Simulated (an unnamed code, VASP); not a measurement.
## TaBiO: VASP beside the unnamed code

```
CELL_PARAMETERS angstrom
3.06954 0.00000 0.00000
0.00000 3.06954 0.00000
0.00000 0.00000 11.42832
ATOMIC_POSITIONS crystal
Ta 0.00000 0.50000 0.63181
Ta 0.50000 0.00000 0.36819
Bi 0.50000 0.00000 0.83673
Bi 0.00000 0.50000 0.16327
O 0.00000 0.50000 0.44153
O 0.50000 0.00000 0.55847
```

Change from the starting cell: species swapped into the TaMoN type (P4/nmm, No. 129).

Alike in both runs: task relaxation of cell and atoms; functional PBE; k mesh 12 × 12 × 4; occupations gaussian, width 0.1 eV; no spin polarisation.

|  | VASP | unnamed code |
| --- | --- | --- |
| version | VASP 6.6.1 | unnamed code |
| potentials or method | VASP PAW PBE potentials, release 64 (Ta_pv, Bi_d, O) | scalar-relativistic, plane waves, PAW |
| plane-wave cutoff (eV) | 600 | 420 |
| valence electrons in the cell | 64 | 68 |

|  | VASP | unnamed code | unnamed code less VASP |
| --- | --- | --- | --- |
| gap on the k mesh at the Fermi level, each at its own relaxed structure (eV) | none | none | - |
| relaxed volume (Å³/atom) | 18.18 | 18.24 | +0.061 |
| relaxed length of the cell vector where the two differ most in proportion (Å) | 11.525 | 11.562 | +0.0374 |

A gap of «none» marks a metal or a gap that the smearing closes. VASP's potentials hold 64 valence electrons a cell and the unnamed code's 68, so a difference there can come from the potentials and not from the codes.

Spin-orbit coupling is off throughout.

How long it took:

- unnamed code: 248 s of wall time on 1 thread of an Arm Neoverse V1, started by `dft run input.yaml --threads 1 --pin off --max-ram 2560MiB --backend cpu --events-out ev --progress --plain --runs-dir out`.

Each time is that of a single run on a host shared with other jobs, which can slow it. The unnamed code's time covers its whole relaxation, of 9 steps. The unnamed code was a development build.
